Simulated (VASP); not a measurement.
# In16P15 (a cell with a defect) in VASP: single point with PBE

Aim: the single point of In16P15 (a cell with a defect) with PBE.

Everything below comes from runs of VASP 6.6.1. Logs are shortened: lines on timing, memory, paths and dates and some standing lists are left out, and cuts for length are marked.

## (1) The cell of the first run

The cell holds a defect, 31 atoms: a = 10.233 Å, b = 10.233 Å, c = 10.233 Å, α = 109.47°, β = 109.47°, γ = 109.47°.

## (2) Single point, PBE, collinear spin

File INCAR:

```
SYSTEM = In16P15
PREC = Accurate ; ENCUT = 400
EDIFF = 1E-6 ; ISMEAR = -1
SIGMA = 0.01 ; LREAL = Auto
LASPH = .True. ; NELM = 200
ALGO = Normal ; ISIF = 2
LWAVE = .False. ; LCHARG = .False.
ISPIN = 2 ; MAGMOM = 0.01 0.01 0 0.01 0.01 0 0.02 0.01 0.02 0.01 0.01 0.01 0.01 0.01 0.01 0.02 0.02 0.03 0.02 0.03 0.02 0.02 0.02 0.02 0.02 0.03 0.02 0.02 0.02 0.02 0.02
LORBIT = 11 ; NUPDOWN = 1.0
GGA = PE ; NBANDS = 166
NELECT = 281.0 ; GGA_COMPAT = .False.
```

File KPOINTS:

```
regular mesh
0
Gamma
  1 1 1
  0 0 0
```

File POSCAR:

```
In16P15
1.0
   -5.9082634705      5.9082634705     -5.9082634705
    5.9082634705      5.9082634705      5.9082634705
    5.9082634705     -5.9082634705     -5.9082634705
In P
16 15
Direct
   -0.0014092650     -0.0032647811     -0.0002874076
   -0.0013097642      0.2485999548      0.7477556696
   -0.0021545551      0.4964308975      0.4992772169
   -0.0022932418      0.7481174860      0.2472685084
    0.2495631663     -0.0000320735      0.7510683252
    0.2463498793      0.2478346445      0.4992286563
    0.2263123861      0.4763727730      0.2273697608
    0.2464064244      0.7481859546     -0.0010815504
    0.4981185424      0.0202311538      0.4993559032
    0.4980455266      0.2476577890      0.2472201823
    0.4982507638      0.4963570538     -0.0010998485
    0.4981513322      0.7481743390      0.7706000994
    0.7499235443     -0.0000726755      0.2507166230
    0.7468628441      0.2485065041     -0.0002963910
    0.7498820641      0.4994598028      0.7510176543
    0.7700045119      0.7480166460      0.4993302771
   -0.0006364410      0.0012260664      0.7523450185
   -0.0018747576      0.2481593368      0.4991565532
   -0.0030680774      0.5000664711      0.2511127681
   -0.0018665606      0.7481029798     -0.0008840384
    0.2449428508     -0.0036634458      0.4992044521
    0.2500335052      0.2469792422      0.2510598861
    0.2500690170      0.5000063664     -0.0020096969
    0.2451104642      0.7482059369      0.7474419756
    0.4981526465     -0.0036473599      0.2462386615
    0.4982647238      0.2481539602     -0.0008149305
    0.4981558898      0.4951077592      0.7474114880
    0.7512139592      0.0011291174      0.0004918397
    0.7513570074      0.2493415046      0.7523823420
    0.7462195587      0.4948904112      0.4991546628
    0.7463514274      0.7481682856      0.2462843487
```

Potentials or basis: VASP PAW PBE potentials, release 64 (In_d, P).

Run with:

```console
$ cat potpaw_PBE.64/In_d/POTCAR potpaw_PBE.64/P/POTCAR > POTCAR
$ mpirun -np 1 vasp_gam > vasp.out
```

OUTCAR:

```text
SYSTEM = In16P15
   PREC = Accurate
   ENCUT = 400
   EDIFF = 1E-6
   ISMEAR = -1
   LREAL = Auto
   LASPH = .True.
   NELM = 200
   ISIF = 2
   ISPIN = 2
   LORBIT = 11
   NUPDOWN = 1.0
   GGA = PE
   NELECT = 281.0

 ion  position               nearest neighbor table
   1  0.999  0.997  1.000-  20 2.54  28 2.55  17 2.55  22 2.57   7 4.01
   2  0.999  0.249  0.748-  18 2.54  29 2.55  17 2.55  23 2.57   7 4.01
   3  0.998  0.496  0.499-  18 2.54  24 2.55  19 2.55  30 2.57  16 4.01
   4  0.998  0.748  0.247-  20 2.54  19 2.55  21 2.55  31 2.57  16 4.01
   5  0.250  1.000  0.751-  26 2.54  24 2.55  21 2.55  17 2.57  16 4.01
   6  0.246  0.248  0.499-  18 2.54  27 2.55  22 2.55  21 2.57   9 4.01
   7  0.226  0.476  0.227-  23 2.52  19 2.52  22 2.52  14 4.01   2 4.01   1 4.01
   8  0.246  0.748  0.999-  20 2.54  25 2.55  23 2.55  24 2.57  12 4.01
   9  0.498  0.020  0.499-  29 2.52  21 2.52  25 2.52  15 4.01   6 4.01  10 4.01
  10  0.498  0.248  0.247-  26 2.54  22 2.55  30 2.55  25 2.57   9 4.01
  11  0.498  0.496  0.999-  26 2.54  23 2.55  31 2.55  27 2.57  12 4.01
  12  0.498  0.748  0.771-  28 2.52  24 2.52  27 2.52   8 4.01  13 4.01  11 4.01
  13  0.750  1.000  0.251-  18 2.54  25 2.55  31 2.55  28 2.57  12 4.01
  14  0.747  0.249  1.000-  26 2.54  28 2.55  29 2.55  19 2.57   7 4.01
  15  0.750  0.499  0.751-  20 2.54  27 2.55  30 2.55  29 2.57   9 4.01
  16  0.770  0.748  0.499-  30 2.52  17 2.52  31 2.52   3 4.01   5 4.01   4 4.01
  17  0.999  0.001  0.752-  16 2.52   1 2.55   2 2.55   5 2.57
  18  0.998  0.248  0.499-   2 2.54  13 2.54   6 2.54   3 2.54
  19  0.997  0.500  0.251-   7 2.52   3 2.55   4 2.55  14 2.57
  20  0.998  0.748  0.999-   1 2.54   4 2.54   8 2.54  15 2.54
  21  0.245  0.996  0.499-   9 2.52   5 2.55   4 2.55   6 2.57
  22  0.250  0.247  0.251-   7 2.52  10 2.55   6 2.55   1 2.57
  23  0.250  0.500  0.998-   7 2.52   8 2.55  11 2.55   2 2.57
  24  0.245  0.748  0.747-  12 2.52   3 2.55   5 2.55   8 2.57
  25  0.498  0.996  0.246-   9 2.52   8 2.55  13 2.55  10 2.57
  26  0.498  0.248  0.999-  10 2.54  11 2.54  14 2.54   5 2.54
  27  0.498  0.495  0.747-  12 2.52  15 2.55   6 2.55  11 2.57
  28  0.751  0.001  0.000-  12 2.52  14 2.55   1 2.55  13 2.57
  29  0.751  0.249  0.752-   9 2.52  14 2.55   2 2.55  15 2.57
  30  0.746  0.495  0.499-  16 2.52  10 2.55  15 2.55   3 2.57
  31  0.746  0.748  0.246-  16 2.52  13 2.55  11 2.55   4 2.57

  LATTYP: Found a body centered cubic cell.
 ALAT       =    11.8165269410

  Lattice vectors:

 A1 = (  -5.9082634705,   5.9082634705,  -5.9082634705)
 A2 = (   5.9082634705,   5.9082634705,   5.9082634705)
 A3 = (   5.9082634705,  -5.9082634705,  -5.9082634705)

Analysis of symmetry for initial positions (statically):
=====================================================================
 Subroutine PRICEL returns:
 Original cell was already a primitive cell.

 Routine SETGRP: Setting up the symmetry group for a
 body centered cubic supercell.

 Subroutine GETGRP returns: Found  1 space group operations
 (whereof  1 operations were pure point group operations)
 out of a pool of 48 trial point group operations.

The static configuration has the point symmetry C_1 .

Analysis of symmetry for dynamics (positions and initial velocities):
=====================================================================
 Subroutine PRICEL returns:
 Original cell was already a primitive cell.

 Routine SETGRP: Setting up the symmetry group for a
 body centered cubic supercell.

 Subroutine GETGRP returns: Found  1 space group operations
 (whereof  1 operations were pure point group operations)
 out of a pool of 48 trial point group operations.

The dynamic configuration has the point symmetry C_1 .

Analysis of structural, dynamic, and magnetic symmetry:
=====================================================================
 Subroutine PRICEL returns:
 Original cell was already a primitive cell.

 Routine SETGRP: Setting up the symmetry group for a
 body centered cubic supercell.

 Subroutine GETGRP returns: Found  1 space group operations
 (whereof  1 operations were pure point group operations)
 out of a pool of 48 trial point group operations.

The overall configuration has the point symmetry C_1 .

 Subroutine INISYM returns: Found  1 space group operations
 (whereof  1 operations are pure point group operations),
 and found     1 'primitive' translations

----------------------------------------------------------------------------------------

                                     Primitive cell

  volume of cell :     824.9727

  direct lattice vectors                    reciprocal lattice vectors
    -5.908263470  5.908263470 -5.908263470     0.000000000  0.084627235 -0.084627235
     5.908263470  5.908263470  5.908263470     0.084627235  0.084627235  0.000000000
     5.908263470 -5.908263470 -5.908263470     0.084627235  0.000000000 -0.084627235

  length of vectors
[... 100 lines left out ...]
   total plane-waves  NPLWV = 343000
   dimension x,y,z NGX =    70 NGY =   70 NGZ =   70
   dimension x,y,z NGXF=   140 NGYF=  140 NGZF=  140
   ions per type =              16  15
   NGX,Y,Z   is equivalent  to a cutoff of  11.37, 11.37, 11.37 a.u.
   NGXF,Y,Z  is equivalent  to a cutoff of  22.74, 22.74, 22.74 a.u.
 SYSTEM =  In16P15
   PREC   = accura    normal or accurate (medium, high low for compatibility)
   ISTART =      0    job   : 0-new  1-cont  2-samecut
   ICHARG =      2    charge: 1-file 2-atom 10-const
   ISPIN  =      2    spin polarized calculation?
   LNONCOLLINEAR =      F non collinear calculations
   LSORBIT =      F    spin-orbit coupling
   LASPH  =      T    aspherical Exc in radial PAW
   ENCUT  =  400.0 eV  29.40 Ry    5.42 a.u.  16.69 16.69 16.69*2*pi/ulx,y,z
   NELM   =    200;   NELMIN=  2; NELMDL= -5     # of ELM steps
   EDIFF  = 0.1E-05   stopping-criterion for ELM
   LREAL  =      T    real-space projection
   EDIFFG = 0.1E-04   stopping-criterion for IOM
   NSW    =      0    number of steps for IOM
   IBRION =     -1    ionic relax: 0-MD 1-quasi-New 2-CG
   NFREE  =      0    steps in history (QN), initial steepest desc. (CG)
   ISIF   =      2    stress and relaxation
   ISYM   =      2    0-nonsym 1-usesym 2-fastsym
   POTIM  = 0.5000    time-step for ionic-motion
   TEBEG  =    0.0;   TEEND  =   0.0 temperature during run
   PSTRESS=    0.0 pullay stress
   NELECT =     281.0000    total number of electrons
   NUPDOWN=       1.0000    fix difference up-down
   EMIN   =  10.00;   EMAX   =-10.00  energy-range for DOS
   EFERMI =   0.00;   METHOD = LEGACY
   ISMEAR =    -1;   SIGMA  =   0.01  broadening in eV -4-tet -1-fermi 0-gaus
   EFERMI_NEDOS =   21; number of points for ismear=-14 and -15
   IALGO  =     38    algorithm
   IMIX   =      4    mixing-type and parameters
     AMIX     =   0.40;   BMIX     =  1.00
     AMIX_MAG =   1.60;   BMIX_MAG =  1.00
  volume/ion in A,a.u.               =      26.61       179.59
  Fermi-wavevector in a.u.,A,eV,Ry     =   1.143309  2.160541 17.784941  1.307156
  Thomas-Fermi vector in A             =   2.280005
   LORBIT       =     11    0 simple, 1 ext, 2 COOP (PROOUT), +10 PAW based schemes
   GGA     = PE    functional components
   LHFCALC =     F    Hartree Fock is set to
   AEXX    =    0.0000 exact exchange contribution
   IVDW    =     0    specifies the selected vdW correction
   LEPSILON=     F    determine dielectric tensor
   LRPA    =     F    only Hartree local field effects (RPA)
 spin polarized calculation
  energy-cutoff  :      400.00
  volume of cell :      824.97
 maximum number of plane-waves:      7458
 NGX is ok and might be reduce to    70
   NGX = 33   NGY = 33   NGZ = 33

 number of electron     281.0000031 magnetization       1.0000297

 Free energy of the ion-electron system (eV)
  ---------------------------------------------------
  ext. energy  EPLUGINS =         0.00000000
  ---------------------------------------------------
  free energy    TOTEN  =      -134.92524263 eV

  energy without entropy =     -134.90447749  energy(sigma->0) =     -134.91486006

 E-fermi :   4.5300     XC(G=0):  -8.9717

 val. band max:        4.5291270675   @ k =   0.0000   0.0000   0.0000
 cond. band min:       5.7059718719   @ k =   0.0000   0.0000   0.0000
 fundamental gap:      1.1768448045
 Fermi energy:         4.7862245348

 spin component 1

 k-point     1 :       0.0000    0.0000    0.0000
  band No.  band energies     occupation
      1      -9.6530      1.00000
      2      -9.6530      1.00000
      3      -9.6322      1.00000
      4      -9.6255      1.00000
      5      -9.6236      1.00000
      6      -9.6208      1.00000
[... 144 lines left out ...]
    151       7.1450      0.00000
    152       7.5667      0.00000
 Fermi energy:         4.5299542688

 spin component 2

 k-point     1 :       0.0000    0.0000    0.0000
  band No.  band energies     occupation
      1      -9.6452      1.00000
      2      -9.6452      1.00000
      3      -9.6214      1.00000
      4      -9.6144      1.00000
      5      -9.6129      1.00000
      6      -9.6123      1.00000
[... 144 lines left out ...]
    151       7.1677      0.00000
    152       7.5827      0.00000
 [bands above 152 left out]

------------------------ aborting loop because EDIFF is reached ----------------------------------------

  FORCE on cell =-STRESS in cart. coord.  units (eV):
  Direction    XX          YY          ZZ          XY          YZ          ZX
  --------------------------------------------------------------------------------------
  -------------------------------------------------------------------------------------
  Total       -6.8095721     -6.7760578     -6.8084441     -0.0234734      0.0141942     -0.0330133
  in kB      -13.2248529    -13.1597649    -13.2226622     -0.0455877      0.0275665     -0.0641151
  external PRESSURE =     -13.2024267 kB  Pullay stress =       0.0000000 kB

 VOLUME and BASIS-vectors are now :
 -----------------------------------------------------------------------------
  energy-cutoff  :      400.00
  volume of cell :      824.97
      direct lattice vectors                 reciprocal lattice vectors
    -5.908263470  5.908263470 -5.908263470     0.000000000  0.084627235 -0.084627235
     5.908263470  5.908263470  5.908263470     0.084627235  0.084627235  0.000000000
     5.908263470 -5.908263470 -5.908263470     0.084627235  0.000000000 -0.084627235

 POSITION                                       TOTAL-FORCE (eV/Angst)
 -----------------------------------------------------------------------------------
      5.89560      5.88235     -5.91753        -0.005818     -0.006630     -0.038282
     -0.01379      2.95138     -8.84967        -0.007271      0.037227      0.006758
     -0.01263      5.87872     -5.91235        -0.005270     -0.048001     -0.006764
     -0.01371      8.85386     -2.93557        -0.003607      0.005892      0.041516
      8.87110      2.94505     -0.00392         0.043213      0.005821     -0.005236
      2.95835     -0.02980     -2.94080         0.006207     -0.042431      0.006653
[... 23 lines left out ...]
      1.46422      4.38367     -4.43406         0.039517      0.039572      0.037573
      1.46585      7.37490     -1.44438         0.041013     -0.040115     -0.043789
 -----------------------------------------------------------------------------------
    total drift:                               -0.006690      0.001261      0.001309

  FREE ENERGIE OF THE ION-ELECTRON SYSTEM (eV)
  ---------------------------------------------------
  free  energy   TOTEN  =      -134.9252426323 eV

  energy  without entropy=     -134.9044774941  energy(sigma->0) =     -134.91486006

 total charge

# of ion       s       p       d       tot
------------------------------------------
    1        0.818   0.732   9.896  11.446
    2        0.818   0.731   9.896  11.446
    3        0.818   0.732   9.896  11.446
    4        0.818   0.731   9.896  11.446
    5        0.818   0.732   9.896  11.446
    6        0.818   0.732   9.896  11.446
[... 23 lines left out ...]
   30        1.027   1.481   0.000   2.508
   31        1.027   1.482   0.000   2.508
--------------------------------------------------
tot         28.714  33.575 158.269 220.558

 magnetization (x)

# of ion       s       p       d       tot
------------------------------------------
    1        0.003   0.003   0.002   0.007
    2        0.003   0.003   0.002   0.007
    3        0.003   0.003   0.002   0.007
    4        0.003   0.003   0.002   0.007
    5        0.003   0.003   0.002   0.007
    6        0.003   0.003   0.002   0.007
[... 23 lines left out ...]
   30        0.004   0.015   0.000   0.019
   31        0.004   0.015   0.000   0.019
--------------------------------------------------
tot          0.123   0.336   0.030   0.490
```

Run time: 9.6 min. Hardware: 1 thread of Oxide Virtual Turin-like, shared host; peak memory 0.88 GiB.

Results:

```yaml
Free_energy: -134.9252 eV
Largest_force: 0.383 eV/Å
Net_moment: 1.00 μB per cell
Site_moments: In +0.01, +0.03, +0.02 (each value once); P +0.02, +0.03 (each value once) μB
Valence_electrons_inside_the_program's_atomic_spheres: In 11.45, 11.39 (each value once); P 2.51
```

Forces in eV/Å, atoms in the order of the input:
```
In  -0.006 -0.007 -0.038
In  -0.007  0.037  0.007
In  -0.005 -0.048 -0.007
In  -0.004  0.006  0.042
In   0.043  0.006 -0.005
In   0.006 -0.042  0.007
In   0.219  0.218 -0.221
In   0.004 -0.007  0.044
In  -0.217 -0.217 -0.217
In  -0.041  0.007  0.004
In  -0.043 -0.006 -0.006
In  -0.222  0.221  0.221
In   0.005  0.043 -0.006
In   0.041 -0.008  0.007
In   0.004  0.006 -0.043
In   0.219 -0.214  0.219
P   -0.040 -0.039  0.040
P    0.000  0.000  0.002
P   -0.043  0.043 -0.041
P   -0.002  0.001 -0.005
P   -0.043  0.040 -0.041
P    0.043  0.040  0.038
P    0.041 -0.045 -0.040
P   -0.045  0.046 -0.047
P    0.043 -0.041 -0.040
P    0.001  0.001  0.005
P    0.044  0.045  0.046
P   -0.042 -0.045  0.043
P   -0.037 -0.038  0.040
P    0.040  0.040  0.038
P    0.041 -0.040 -0.044
```

Caveat: the k points lie up to 0.75 Å⁻¹ apart; the cell carries a net charge on a neutralising background, which shifts energy and pressure; the cell is charged against a uniform background, so pressure and absolute levels hang on convention; spin-orbit coupling is left out, which moves the levels of the heavy elements; the total moment is fixed, so each spin has its own Fermi level and the state may be an excited one.
